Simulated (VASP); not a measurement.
# Si16HC16 (a cell with a defect) in VASP: single point with PBE

Aim: the single point of Si16HC16 (a cell with a defect) with PBE.

Program: VASP 6.6.1. These are calculated values, not measurements. Logs are shortened: lines on timing, memory, paths and dates and some standing lists are left out, and cuts for length are marked.

## 1. The cell of the first run

The cell holds a defect, 33 atoms: a = 6.188 Å, b = 6.188 Å, c = 10.129 Å, α = 90.00°, β = 90.00°, γ = 120.00°.

## 2. Single point, PBE

Input file INCAR:

```
SYSTEM = Si16HC16
  ALGO = Normal
  EDIFF = 1E-6
  ENCUT = 520
  GGA = PE
  GGA_COMPAT = .False.
  ISIF = 2
  ISMEAR = -1
  LASPH = .True.
  LCHARG = .False.
  LREAL = Auto
  LWAVE = .False.
  NBANDS = 86
  NELECT = 130.0
  NELM = 120
  PREC = Accurate
  SIGMA = 0.01
```

Input file KPOINTS:

```
Automatic mesh
0
Gamma
  1 1 1
  0.25 0.25 0.25
```

Input file POSCAR:

```
Si16HC16
1.0
    6.1879230300      0.0000000600      0.0000000000
   -3.0939615600      5.3588985100      0.0000000000
    0.0000000000      0.0000000000     10.1287833600
Si C H
16 16 1
Direct
    0.3398183204      0.1758346380      0.9369435265
    0.1624058870      0.3343836400      0.4381973473
   -0.0030354532      0.0019670087      0.6886318674
   -0.0007459584     -0.0004075464      0.1865157870
    0.3377204681      0.6489958661      0.9310484453
    0.1629700138      0.8345455660      0.4364168768
   -0.0056991022      0.5066324722      0.6863941851
   -0.0001377699      0.4975690424      0.1857714726
    0.8337641375      0.1650079673      0.9366509938
    0.6626496519      0.3345885273      0.4363348334
    0.4978412845      0.0095885321      0.6813138118
    0.4987074581     -0.0036298560      0.1842491772
    0.8392168753      0.6650368435      0.9414499907
    0.6631661927      0.8354742960      0.4373957703
    0.4865225341      0.5048016800      0.6895087743
    0.5060246165      0.4995603042      0.1929143837
    0.3322573636      0.1658032856      0.7462914085
    0.1660331617      0.3330514632      0.2514659372
   -0.0033667932      0.0001026331      0.5011669042
    0.0036479090      0.0018225760      0.0006720452
    0.3297180678      0.6881039029      0.7397003898
    0.1639161686      0.8321107373      0.2492503700
   -0.0048763105      0.5007469343      0.4994768691
    0.0060498163      0.4983080002      0.0000991235
    0.8317261318      0.1712646635      0.7482080256
    0.6664272848      0.3290149938      0.2517401063
    0.4986695351      0.0036735105      0.4965797788
    0.4982595020     -0.0067019425     -0.0011583820
    0.8238230840      0.6671788883      0.7516901813
    0.6664632454      0.8349807244      0.2517887795
    0.4972349233      0.5018353987      0.5004158762
    0.5224829200      0.5044762396      0.0146252511
    0.3168518815      0.4247221657      0.8545377754
```

Potentials or basis: VASP PAW PBE potentials, release 64 (Si, C, H).

Launch:

```console
> cat potpaw_PBE.64/Si/POTCAR potpaw_PBE.64/C/POTCAR potpaw_PBE.64/H/POTCAR > POTCAR
> mpirun -np 1 vasp_std > vasp.out
```

OUTCAR:

```text
SYSTEM = Si16HC16
   EDIFF = 1E-6
   ENCUT = 520
   GGA = PE
   ISIF = 2
   ISMEAR = -1
   LASPH = .True.
   LREAL = Auto
   NELECT = 130.0
   NELM = 120
   PREC = Accurate

 ion  position               nearest neighbor table
   1  0.340  0.176  0.937-  33 1.82  20 1.91  17 1.93  32 1.93  28 1.93   5 2.94  13 3.06  15 3.07
                             9 3.09  12 3.09   9 3.10   3 3.11   4 3.12  11 3.12  16 3.12  13 3.13
   2  0.162  0.334  0.438-  18 1.89  23 1.89  19 1.90  31 1.90  15 3.08  14 3.09  16 3.09  10 3.09
                             6 3.09   6 3.09  10 3.09   8 3.10   3 3.10  14 3.10   7 3.11   4 3.12
   3  0.997  0.002  0.689-  17 1.89  25 1.89  19 1.90  29 1.90   7 3.06   9 3.06  15 3.07  11 3.08
                             2 3.10  14 3.11  11 3.11   1 3.11   6 3.12  15 3.12   7 3.13  13 3.13
   4  0.999  1.000  0.187-  20 1.88  22 1.89  30 1.90  18 1.90  13 3.06  16 3.07   8 3.08   6 3.08
                            12 3.09   9 3.09  12 3.10   8 3.11  14 3.11  16 3.12   2 3.12   1 3.12
   5  0.338  0.649  0.931-  33 1.54  24 1.91  21 1.96  32 1.96  28 1.97  15 2.91   1 2.94  13 3.06
                             9 3.06   7 3.09   9 3.13  13 3.14
   6  0.163  0.835  0.436-  19 1.90  22 1.90  27 1.90  23 1.90  11 3.06   7 3.08   4 3.08  14 3.09
                            10 3.09   2 3.09   2 3.09  10 3.09  14 3.10   8 3.12   3 3.12  12 3.12
   7  0.994  0.507  0.686-  21 1.88  29 1.89  23 1.89  25 1.90  15 3.05   3 3.06  11 3.07  13 3.08
                             6 3.08   5 3.09  10 3.09   2 3.11  11 3.11   9 3.13   3 3.13  15 3.14
   8  1.000  0.498  0.186-  24 1.88  18 1.89  22 1.90  26 1.91  13 3.04  16 3.06   4 3.08  12 3.09
                             9 3.09   2 3.10  12 3.10   4 3.11   6 3.12  10 3.12  16 3.13
   9  0.834  0.165  0.937-  24 1.90  20 1.90  28 1.91  25 1.91   5 3.06   3 3.06  13 3.08  12 3.08
                             8 3.09   4 3.09   1 3.09   1 3.10  13 3.11   7 3.13   5 3.13
  10  0.663  0.335  0.436-  26 1.87  27 1.88  23 1.89  31 1.90  16 3.01  11 3.03  14 3.09   6 3.09
                             2 3.09   7 3.09   6 3.09   2 3.09  14 3.10   8 3.12  12 3.13
  11  0.498  0.010  0.681-  21 1.82  17 1.85  27 1.87  25 1.91  10 3.03   6 3.06  14 3.07   7 3.07
                             3 3.08  15 3.09  15 3.10   3 3.11   7 3.11   1 3.12
  12  0.499  0.996  0.184-  28 1.88  30 1.89  26 1.91  22 1.91   9 3.08   8 3.09   4 3.09  16 3.09
                             1 3.09  16 3.10   4 3.10  14 3.10   8 3.10   6 3.12  10 3.13
  13  0.839  0.665  0.941-  32 1.85  24 1.88  20 1.90  29 1.92   8 3.04   5 3.06   1 3.06   4 3.06
                             9 3.08   7 3.08  16 3.11   9 3.11   1 3.13   3 3.13   5 3.14
  14  0.663  0.835  0.437-  30 1.88  27 1.88  31 1.90  19 1.90  16 3.06  11 3.07   2 3.09  10 3.09
                             6 3.09   6 3.10  10 3.10   2 3.10  12 3.10  15 3.11   3 3.11   4 3.11
  15  0.487  0.505  0.690-  21 1.89  33 1.90  17 1.91  29 1.91  31 1.92   5 2.91   7 3.05   1 3.07
                             3 3.07   2 3.08  11 3.09  11 3.10  14 3.11   3 3.12   7 3.14
  16  0.506  0.500  0.193-  32 1.81  26 1.87  30 1.89  18 1.92  10 3.01  14 3.06   8 3.06   4 3.07
                            12 3.09   2 3.09  12 3.10  13 3.11   4 3.12   1 3.12   8 3.13
  17  0.332  0.166  0.746-  11 1.85   3 1.89  15 1.91   1 1.93
  18  0.166  0.333  0.251-   2 1.89   8 1.89   4 1.90  16 1.92
  19  0.997  0.000  0.501-   6 1.90   3 1.90  14 1.90   2 1.90
  20  0.004  0.002  0.001-   4 1.88   9 1.90  13 1.90   1 1.91
  21  0.330  0.688  0.740-  11 1.82   7 1.88  15 1.89   5 1.96
  22  0.164  0.832  0.249-   4 1.89   6 1.90   8 1.90  12 1.91
[... 8 lines left out ...]
  31  0.497  0.502  0.500-  10 1.90  14 1.90   2 1.90  15 1.92
  32  0.522  0.504  0.015-  16 1.81  13 1.85   1 1.93   5 1.96
[... 207 lines left out ...]
   LHFCALC =     F    Hartree Fock is set to
   AEXX    =    0.0000 exact exchange contribution
   IVDW    =     0    specifies the selected vdW correction
   LEPSILON=     F    determine dielectric tensor
   LRPA    =     F    only Hartree local field effects (RPA)
 non-spin polarized calculation
  energy-cutoff  :      520.00
  volume of cell :      335.88
 maximum number of plane-waves:      9024
 NGX is ok and might be reduce to    48

 number of electron     130.0000000 magnetization

 Free energy of the ion-electron system (eV)
  ---------------------------------------------------
  ext. energy  EPLUGINS =         0.00000000
  ---------------------------------------------------
  free energy    TOTEN  =      -237.17252538 eV

  energy without entropy =     -237.17252538  energy(sigma->0) =     -237.17252538

 E-fermi :   9.8831     XC(G=0): -11.3835

 val. band max:        9.5998005072   @ k =   0.2500   0.5000   0.2500
 cond. band min:      11.4818544589   @ k =   0.5000   0.2500   0.2500
 fundamental gap:      1.8820539517
 Fermi energy:         9.8831080787

 k-point     1 :       0.2500    0.2500    0.2500
  band No.  band energies     occupation
      1      -6.6099      2.00000
      2      -6.0066      2.00000
      3      -5.6190      2.00000
      4      -5.5740      2.00000
      5      -5.0730      2.00000
      6      -4.9644      2.00000
[... 469 lines left out ...]
     76      13.5048      0.00000
     77      13.5975      0.00000
 [bands above 77 left out]

------------------------ aborting loop because EDIFF is reached ----------------------------------------

  FORCE on cell =-STRESS in cart. coord.  units (eV):
  Direction    XX          YY          ZZ          XY          YZ          ZX
  --------------------------------------------------------------------------------------
  -------------------------------------------------------------------------------------
  Total        5.9516014      8.2720519     27.6802682     -3.0548674     -0.8767115      2.4755702
  in kB       28.3900856     39.4590036    132.0392829    -14.5722036     -4.1820531     11.8088635
  external PRESSURE =      66.6294574 kB  Pullay stress =       0.0000000 kB

 VOLUME and BASIS-vectors are now :
 -----------------------------------------------------------------------------
  energy-cutoff  :      520.00
  volume of cell :      335.88
      direct lattice vectors                 reciprocal lattice vectors
     6.187923030  0.000000060  0.000000000     0.161605112  0.093302757  0.000000000
    -3.093961560  5.358898510  0.000000000    -0.000000002  0.186605511  0.000000000
     0.000000000  0.000000000 10.128783360     0.000000000  0.000000000  0.098728541

 POSITION                                       TOTAL-FORCE (eV/Angst)
 -----------------------------------------------------------------------------------
      1.55874      0.94228      9.49010        -0.232008      0.344699     -0.122752
     -0.02962      1.79193      4.43841         0.131305     -0.043896     -0.026707
      6.16305      0.01054      6.97500         0.092952     -0.012661     -0.013614
      3.09061      5.35671      1.88918        -0.061449      0.101165     -0.024930
      0.08182      3.47790      9.43039        -0.049692     -0.077723      0.148005
     -1.57361      4.47224      4.42037         0.132613     -0.024316     -0.034504
[... 25 lines left out ...]
      1.67225      2.70344      0.14814         0.130590      0.204085     -0.111725
      0.64658      2.27604      8.65543        -1.536323     -1.573029      0.368831
 -----------------------------------------------------------------------------------
    total drift:                                0.046909     -0.000663     -0.005479

  FREE ENERGIE OF THE ION-ELECTRON SYSTEM (eV)
  ---------------------------------------------------
  free  energy   TOTEN  =      -237.1725253777 eV

  energy  without entropy=     -237.1725253777  energy(sigma->0) =     -237.17252538
```

OSZICAR:

```text
N       E                     dE             d eps       ncg     rms          rms(c)
DAV:   1     0.414929285297E+03    0.41493E+03   -0.60272E+04  1032   0.137E+03
DAV:   2    -0.225032576868E+03   -0.63996E+03   -0.61325E+03  1316   0.238E+02
DAV:   3    -0.264587954849E+03   -0.39555E+02   -0.39277E+02  1280   0.578E+01
DAV:   4    -0.265394071416E+03   -0.80612E+00   -0.80361E+00  1272   0.916E+00
DAV:   5    -0.265414004767E+03   -0.19933E-01   -0.19905E-01  1264   0.140E+00    0.346E+01
DAV:   6    -0.237930054228E+03    0.27484E+02   -0.91930E+01  1152   0.231E+01    0.154E+01
DAV:   7    -0.237314120797E+03    0.61593E+00   -0.77369E+00  1328   0.723E+00    0.674E+00
DAV:   8    -0.237182598339E+03    0.13152E+00   -0.67325E-01  1176   0.239E+00    0.200E+00
DAV:   9    -0.237170829901E+03    0.11768E-01   -0.89670E-02  1296   0.954E-01    0.378E-01
DAV:  10    -0.237172015520E+03   -0.11856E-02   -0.15648E-02  1184   0.373E-01    0.234E-01
DAV:  11    -0.237172346049E+03   -0.33053E-03   -0.15461E-03  1208   0.134E-01    0.118E-01
DAV:  12    -0.237172499195E+03   -0.15315E-03   -0.48709E-04  1320   0.743E-02    0.419E-02
DAV:  13    -0.237172524041E+03   -0.24846E-04   -0.95159E-05  1240   0.343E-02    0.141E-02
DAV:  14    -0.237172525219E+03   -0.11771E-05   -0.11595E-05  1272   0.111E-02    0.587E-03
DAV:  15    -0.237172525378E+03   -0.15915E-06   -0.22495E-06   680   0.487E-03
   1 F= -.23717253E+03 E0= -.23717253E+03  d E =-.487199E-13
```

It took 7.7 min on 1 thread of Intel Xeon 8481C, shared host; peak memory 0.47 GiB.

Results:

| Property | Result |
| --- | --- |
| Free energy | -237.1725 eV |
| Largest force | 2.230 eV/Å |

Forces on the atoms (eV/Å):
```
Si  -0.232  0.345 -0.123
Si   0.131 -0.044 -0.027
Si   0.093 -0.013 -0.014
Si  -0.061  0.101 -0.025
Si  -0.050 -0.078  0.148
Si   0.133 -0.024 -0.035
Si   0.267  0.003  0.054
Si  -0.065  0.092 -0.007
Si  -0.048  0.095  0.004
Si   0.161 -0.013 -0.014
Si   0.274  0.039 -0.036
Si  -0.116  0.100 -0.097
Si  -0.062  0.241  0.021
Si   0.134 -0.017 -0.035
Si   0.272 -0.154 -0.224
Si  -0.129  0.191 -0.022
C    0.141  0.017 -0.175
C    0.208 -0.017 -0.028
C   -0.047  0.068  0.001
C    0.146  0.063 -0.054
C    0.057  0.082  0.059
C    0.155 -0.039  0.028
C   -0.063  0.103  0.092
C    0.017 -0.033  0.099
C   -0.039  0.041  0.042
C    0.214  0.010  0.007
C   -0.123  0.035 -0.005
C    0.033  0.110  0.059
C   -0.086  0.092  0.048
C    0.152 -0.064  0.044
C   -0.060  0.036 -0.042
C    0.131  0.204 -0.112
H   -1.536 -1.573  0.369
```

Caveat: the k points lie up to 0.59 Å⁻¹ apart; the cell carries a net charge on a neutralising background, which shifts energy and pressure; the cell is charged against a uniform background, so pressure and absolute levels hang on convention.
